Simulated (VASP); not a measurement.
# Nb20H (a cell with a defect) in VASP: single point with PBE

Aim: the single point of Nb20H (a cell with a defect) with PBE.

Everything below comes from runs of VASP 6.6.1. Logs are shortened: lines on timing, memory, paths and dates and some standing lists are left out, and cuts for length are marked.

## (1) The cell of the first run

The cell holds a defect, 21 atoms: a = 7.217 Å, b = 7.217 Å, c = 7.217 Å, α = 80.92°, β = 80.92°, γ = 80.92°.

## (2) Single point, PBE

Input file INCAR:

```
SYSTEM = Nb20H
PREC = Accurate ; ENCUT = 520
EDIFF = 1E-6 ; ISMEAR = 0
SIGMA = 0.1 ; LREAL = Auto
LASPH = .True. ; NELM = 80
ALGO = Normal ; ISIF = 2
LWAVE = .False. ; LCHARG = .True.
GGA = PE ; LELF = .True.
LVHAR = .True. ; NBANDS = 146
```

Input file KPOINTS:

```
Automatic mesh
0
Gamma
  3 3 3
  0 0 0
```

Input file POSCAR:

```
Nb20H
1.0
   -4.9668589766      4.9668589766      1.6556196589
    1.6556196589      4.9668589766     -4.9668589766
   -4.9668589766     -1.6556196589     -4.9668589766
Nb H
20 1
Direct
    0.4000817437      0.8990986801      0.8989461692
    0.3008908763      0.2992655030      0.7995224585
    0.2006033501      0.6972036686      0.6991526368
    0.1081008244      0.0939472113      0.5874254360
   -0.0001024692      0.5005732117      0.4997304759
    0.8969608098      0.4133698198      0.9069162968
    0.7983281625      0.8029173807      0.8007369283
    0.6999368145      0.2002859765      0.7015002774
    0.5992731451      0.5989925855      0.6014985958
    0.5005659033     -0.0023974407      0.4979999456
    0.3999629060      0.3975082360      0.4004625679
    0.2993121019      0.7965750122      0.2982404487
    0.2012508720      0.1990683055      0.1967190340
    0.1003012069      0.5992440019      0.1022018548
    0.0007441021     -0.0056584856      0.0064748869
    0.8993055513      0.8979029042      0.4012032271
    0.7987563405      0.3007417479      0.3029330724
    0.6996195315      0.7011034170      0.2030969783
    0.5988708788      0.1006696490      0.1014370354
    0.4996056284      0.5013356453      0.0021612150
    0.9602522786      0.1893107202      0.7979098901
```

Potentials or basis: VASP PAW PBE potentials, release 64 (Nb_sv, H).

The run is started by

```sh
cat potpaw_PBE.64/Nb_sv/POTCAR potpaw_PBE.64/H/POTCAR > POTCAR
mpirun -np 1 vasp_std > vasp.out
```

OUTCAR:

```text
SYSTEM = Nb20H
   PREC = Accurate
   ENCUT = 520
   EDIFF = 1E-6
   ISMEAR = 0
   LREAL = Auto
   LASPH = .True.
   NELM = 80
   ISIF = 2
   GGA = PE

 ion  position               nearest neighbor table
   1  0.400  0.899  0.899-   7 2.85  20 2.86  12 2.87  15 2.87   2 2.87  10 2.87   3 2.87  19 2.88

   2  0.301  0.299  0.800-  13 2.85   3 2.85   8 2.86  11 2.86   1 2.87  20 2.88   6 2.92   4 2.92

   3  0.201  0.697  0.699-   4 2.85   5 2.85   2 2.85   9 2.85  12 2.87   1 2.87  14 2.89   7 2.89

   4  0.108  0.094  0.587-  21 1.87  10 2.80  13 2.80  16 2.83   3 2.85   5 2.91   2 2.92   8 2.94
                            15 3.00
   5  1.000  0.501  0.500-  16 2.85  14 2.85   3 2.85  17 2.86  11 2.87   9 2.87   6 2.91   4 2.91

   6  0.897  0.413  0.907-  21 1.87  14 2.79   7 2.80  20 2.84  17 2.85   5 2.91   2 2.92   8 2.94
                            15 3.00
   7  0.798  0.803  0.801-   6 2.80   8 2.85   1 2.85  16 2.86  15 2.87   9 2.88  18 2.88   3 2.89

   8  0.700  0.200  0.702-   7 2.85  17 2.86   2 2.86   9 2.86  19 2.87  10 2.89   6 2.94   4 2.94

   9  0.599  0.599  0.601-   3 2.85  18 2.86   8 2.86  10 2.86  20 2.87   5 2.87  11 2.88   7 2.88

  10  0.501  0.998  0.498-   4 2.80  19 2.85  16 2.86   9 2.86  11 2.87   1 2.87  12 2.88   8 2.89

  11  0.400  0.398  0.400-  17 2.85   2 2.86  20 2.86  12 2.86  10 2.87   5 2.87  13 2.87   9 2.88

  12  0.299  0.797  0.298-  14 2.83  18 2.86  11 2.86   1 2.87  16 2.87   3 2.87  10 2.88  13 2.88

  13  0.201  0.199  0.197-   4 2.80  19 2.85  15 2.85   2 2.85  14 2.86  11 2.87  12 2.88  17 2.89

  14  0.100  0.599  0.102-   6 2.79  15 2.83  12 2.83   5 2.85  20 2.86  13 2.86  18 2.87   3 2.89

  15  0.001  0.994  0.006-  21 1.92  14 2.83  16 2.83  13 2.85   7 2.87   1 2.87  19 2.88   6 3.00
                             4 3.00
  16  0.899  0.898  0.401-   4 2.83  15 2.83  18 2.84   5 2.85  10 2.86   7 2.86  12 2.87  17 2.89

  17  0.799  0.301  0.303-   6 2.85  11 2.85   5 2.86   8 2.86  18 2.87  19 2.87  16 2.89  13 2.89

  18  0.700  0.701  0.203-  16 2.84   9 2.86  12 2.86  19 2.87  17 2.87  20 2.87  14 2.87   7 2.88

  19  0.599  0.101  0.101-  13 2.85  10 2.85  18 2.87   8 2.87  20 2.87  17 2.87   1 2.88  15 2.88

  20  0.500  0.501  0.002-   6 2.84   1 2.86  11 2.86  14 2.86   9 2.87  19 2.87  18 2.87   2 2.88

  21  0.960  0.189  0.798-   6 1.87   4 1.87  15 1.92

  LATTYP: Found a trigonal (rhomboedric) cell.
 ALAT       =     7.2166787819
 COS(alpha) =     0.1578947368

  Lattice vectors:

 A1 = (  -4.9668589766,   4.9668589766,   1.6556196589)
 A2 = (   1.6556196589,   4.9668589766,  -4.9668589766)
 A3 = (  -4.9668589766,  -1.6556196589,  -4.9668589766)

Analysis of symmetry for initial positions (statically):
=====================================================================
 Subroutine PRICEL returns:
 Original cell was already a primitive cell.

 Routine SETGRP: Setting up the symmetry group for a
 trigonal (rhombohedral) supercell.

 Subroutine GETGRP returns: Found  1 space group operations
 (whereof  1 operations were pure point group operations)
 out of a pool of 12 trial point group operations.

The static configuration has the point symmetry C_1 .

Analysis of symmetry for dynamics (positions and initial velocities):
=====================================================================
 Subroutine PRICEL returns:
 Original cell was already a primitive cell.

 Routine SETGRP: Setting up the symmetry group for a
 trigonal (rhombohedral) supercell.

 Subroutine GETGRP returns: Found  1 space group operations
 (whereof  1 operations were pure point group operations)
 out of a pool of 12 trial point group operations.

The dynamic configuration has the point symmetry C_1 .

 Subroutine INISYM returns: Found  1 space group operations
 (whereof  1 operations are pure point group operations),
 and found     1 'primitive' translations

----------------------------------------------------------------------------------------

                                     Primitive cell

  volume of cell :     363.0544

  direct lattice vectors                    reciprocal lattice vectors
    -4.966858977  4.966858977  1.655619659    -0.090600519  0.090600519  0.060400346
     1.655619659  4.966858977 -4.966858977     0.060400346  0.090600519 -0.090600519
    -4.966858977 -1.655619659 -4.966858977    -0.090600519 -0.060400346 -0.090600519

  length of vectors
     7.216678782  7.216678782  7.216678782     0.141651367  0.141651367  0.141651367

  position of ions in fractional coordinates (direct lattice)
     0.400081744  0.899098680  0.898946169
     0.300890876  0.299265503  0.799522459
     0.200603350  0.697203669  0.699152637
     0.108100824  0.093947211  0.587425436
     0.999897531  0.500573212  0.499730476
     0.896960810  0.413369820  0.906916297
[... 13 lines left out ...]
     0.499605628  0.501335645  0.002161215
     0.960252279  0.189310720  0.797909890

  ion indices of the primitive-cell ions
   primitive index   ion index
                 1           1
                 2           2
                 3           3
                 4           4
                 5           5
                 6           6
[... 13 lines left out ...]
                20          20
                21          21

----------------------------------------------------------------------------------------

 KPOINTS: Automatic mesh

Automatic generation of k-mesh.
 Grid dimensions read from file:
 generate k-points for:    3    3    3

 Generating k-lattice:

  Cartesian coordinates                     Fractional coordinates (reciprocal lattice)
    -0.030200173  0.030200173  0.020133449     0.333333333  0.000000000  0.000000000
     0.020133449  0.030200173 -0.030200173     0.000000000  0.333333333  0.000000000
    -0.030200173 -0.020133449 -0.030200173     0.000000000  0.000000000  0.333333333

  Length of vectors
     0.047217122  0.047217122  0.047217122

  Shift w.r.t. Gamma in fractional coordinates (k-lattice)
     0.000000000  0.000000000  0.000000000

 Subroutine IBZKPT returns following result:
 ===========================================

 Found     14 irreducible k-points:

 Following reciprocal coordinates:
            Coordinates               Weight
  0.000000  0.000000  0.000000      1.000000
  0.333333  0.000000  0.000000      2.000000
 -0.000000  0.333333  0.000000      2.000000
 -0.000000 -0.000000  0.333333      2.000000
  0.333333  0.333333 -0.000000      2.000000
 -0.333333  0.000000 -0.333333      2.000000
 -0.000000  0.333333  0.333333      2.000000
 -0.333333  0.333333  0.000000      2.000000
  0.333333  0.000000 -0.333333      2.000000
  0.000000 -0.333333  0.333333      2.000000
  0.333333  0.333333  0.333333      2.000000
 -0.333333  0.333333  0.333333      2.000000
  0.333333 -0.333333  0.333333      2.000000
  0.333333  0.333333 -0.333333      2.000000
   k-points           NKPTS =     14   k-points in BZ     NKDIM =     14   number of bands    NBANDS=    146
   number of dos      NEDOS =    301   number of ions     NIONS =     21
   total plane-waves  NPLWV = 157464
   dimension x,y,z NGX =    54 NGY =   54 NGZ =   54
   dimension x,y,z NGXF=   108 NGYF=  108 NGZF=  108
   ions per type =              20   1
   NGX,Y,Z   is equivalent  to a cutoff of  12.44, 12.44, 12.44 a.u.
   NGXF,Y,Z  is equivalent  to a cutoff of  24.88, 24.88, 24.88 a.u.
 SYSTEM =  Nb20H
   PREC   = accura    normal or accurate (medium, high low for compatibility)
   ISTART =      0    job   : 0-new  1-cont  2-samecut
   ICHARG =      2    charge: 1-file 2-atom 10-const
   ISPIN  =      1    spin polarized calculation?
   LNONCOLLINEAR =      F non collinear calculations
   LSORBIT =      F    spin-orbit coupling
   LASPH  =      T    aspherical Exc in radial PAW
   ENCUT  =  520.0 eV  38.22 Ry    6.18 a.u.  13.42 13.42 13.42*2*pi/ulx,y,z
   NELM   =     80;   NELMIN=  2; NELMDL= -5     # of ELM steps
   EDIFF  = 0.1E-05   stopping-criterion for ELM
   LREAL  =      T    real-space projection
   EDIFFG = 0.1E-04   stopping-criterion for IOM
   NSW    =      0    number of steps for IOM
[... 5 lines left out ...]
   TEBEG  =    0.0;   TEEND  =   0.0 temperature during run
   PSTRESS=    0.0 pullay stress
   NELECT =     261.0000    total number of electrons
   NUPDOWN=      -1.0000    fix difference up-down
   EMIN   =  10.00;   EMAX   =-10.00  energy-range for DOS
   EFERMI =   0.00;   METHOD = LEGACY
   ISMEAR =     0;   SIGMA  =   0.10  broadening in eV -4-tet -1-fermi 0-gaus
   EFERMI_NEDOS =   21; number of points for ismear=-14 and -15
   IALGO  =     38    algorithm
   IMIX   =      4    mixing-type and parameters
     AMIX     =   0.40;   BMIX     =  1.00
     AMIX_MAG =   1.60;   BMIX_MAG =  1.00
  volume/ion in A,a.u.               =      17.29       116.67
  Fermi-wavevector in a.u.,A,eV,Ry     =   1.466553  2.771383 29.263107  2.150778
  Thomas-Fermi vector in A             =   2.582277
   LORBIT       =      0    0 simple, 1 ext, 2 COOP (PROOUT), +10 PAW based schemes
   GGA     = PE    functional components
   LHFCALC =     F    Hartree Fock is set to
   AEXX    =    0.0000 exact exchange contribution
   IVDW    =     0    specifies the selected vdW correction
   LEPSILON=     F    determine dielectric tensor
   LRPA    =     F    only Hartree local field effects (RPA)
 non-spin polarized calculation
 Gauss-broadening in eV      SIGMA  =   0.10
  energy-cutoff  :      520.00
  volume of cell :      363.05
 maximum number of plane-waves:      9792
 NGX is ok and might be reduce to    54

 number of electron     261.0000002 magnetization

 Free energy of the ion-electron system (eV)
  ---------------------------------------------------
  ext. energy  EPLUGINS =         0.00000000
  ---------------------------------------------------
  free energy    TOTEN  =      -208.23207810 eV

  energy without entropy =     -208.11861678  energy(sigma->0) =     -208.17534744

 E-fermi :  11.1494     XC(G=0): -12.4863

 val. band max:       11.1438752107   @ k =   0.3333   0.3333   0.3333
 cond. band min:      11.1529853304   @ k =   0.0000  -0.3333   0.3333
 fundamental gap:      0.0091101197
 Fermi energy:        11.1493664982

 k-point     1 :       0.0000    0.0000    0.0000
  band No.  band energies     occupation
      1     -43.2691      2.00000
      2     -43.1311      2.00000
      3     -43.1133      2.00000
      4     -43.1033      2.00000
      5     -43.0926      2.00000
      6     -43.0886      2.00000
[... 134 lines left out ...]
    141      12.9120      0.00000
    142      12.9815      0.00000

 k-point     2 :       0.3333    0.0000    0.0000
  band No.  band energies     occupation
      1     -43.2431      2.00000
      2     -43.1775      2.00000
      3     -43.1133      2.00000
      4     -43.1038      2.00000
      5     -43.0809      2.00000
      6     -43.0654      2.00000
[... 1874 lines left out ...]
    141      12.6530      0.00000
    142      12.6645      0.00000
 [bands above 142 left out]

------------------------ aborting loop because EDIFF is reached ----------------------------------------

  FORCE on cell =-STRESS in cart. coord.  units (eV):
  Direction    XX          YY          ZZ          XY          YZ          ZX
  --------------------------------------------------------------------------------------
  -------------------------------------------------------------------------------------
  Total        0.7189988      1.3656094      2.7047660      0.4220507      0.0188841     -0.0652718
  in kB        3.1729779      6.0265031     11.9362684      1.8625311      0.0833365     -0.2880476
  external PRESSURE =       7.0452498 kB  Pullay stress =       0.0000000 kB

 VOLUME and BASIS-vectors are now :
 -----------------------------------------------------------------------------
  energy-cutoff  :      520.00
  volume of cell :      363.05
      direct lattice vectors                 reciprocal lattice vectors
    -4.966858977  4.966858977  1.655619659    -0.090600519  0.090600519  0.060400346
     1.655619659  4.966858977 -4.966858977     0.060400346  0.090600519 -0.090600519
    -4.966858977 -1.655619659 -4.966858977    -0.090600519 -0.060400346 -0.090600519

 POSITION                                       TOTAL-FORCE (eV/Angst)
 -----------------------------------------------------------------------------------
     -4.96352      4.96453     -8.26825        -0.011212      0.009255     -0.004756
     -4.97013      1.65719     -4.95936        -0.019227      0.037329     -0.008713
     -3.31466      3.30175     -6.60338        -0.005652      0.013242     -0.001634
     -3.29904      0.03099     -3.20531        -0.032870      0.026522     -0.008367
     -6.61968      6.62526     -3.31292        -0.010232      0.016477     -0.001249
     -8.27522      5.00672     -5.07265        -0.040874      0.030274      0.013353
[... 13 lines left out ...]
     -1.66218      4.96796     -1.67364        -0.017935      0.013757      0.004191
     -8.41912      4.38868     -3.31357         0.291622     -0.300908     -0.005761
 -----------------------------------------------------------------------------------
    total drift:                                0.000012     -0.001505      0.002187

  FREE ENERGIE OF THE ION-ELECTRON SYSTEM (eV)
  ---------------------------------------------------
  free  energy   TOTEN  =      -208.2320780968 eV

  energy  without entropy=     -208.1186167771  energy(sigma->0) =     -208.17534744
```

Run time: 34 min. Hardware: 1 thread of Intel Xeon Platinum 8488C (Sapphire Rapids), shared host; peak memory 0.66 GiB.

Results:

```
Free energy            : -208.2321 eV
Pressure               : 0.7 GPa
Largest force          : 0.419 eV/Å
Band gap on the k mesh : zero (an odd number of electrons rules out a gap without spin polarisation)
```

Forces on the atoms (eV/Å):
```
Nb  -0.011  0.009 -0.005
Nb  -0.019  0.037 -0.009
Nb  -0.006  0.013 -0.002
Nb  -0.033  0.027 -0.008
Nb  -0.010  0.016 -0.001
Nb  -0.041  0.030  0.013
Nb  -0.022  0.006  0.003
Nb  -0.006  0.011  0.006
Nb  -0.009  0.017  0.001
Nb  -0.010  0.010  0.001
Nb  -0.004  0.011  0.005
Nb  -0.004  0.007  0.001
Nb  -0.021  0.006  0.001
Nb  -0.014  0.016 -0.004
Nb  -0.017  0.023 -0.003
Nb  -0.015  0.014 -0.001
Nb  -0.012  0.017  0.000
Nb  -0.010  0.012  0.002
Nb  -0.010  0.004 -0.001
Nb  -0.018  0.014  0.004
H    0.292 -0.301 -0.006
```

Levels at points of the mesh, in eV from the Fermi level:
| k point | band 127 | band 128 | band 129 | band 130 | band 131 | band 132 | band 133 | band 134 |
| --- | --- | --- | --- | --- | --- | --- | --- | --- |
| (0.00, 0.00, 0.00) | -0.85 | -0.23 | -0.20 | 0.30 | 0.32 | 0.33 | 0.39 | 0.42 |
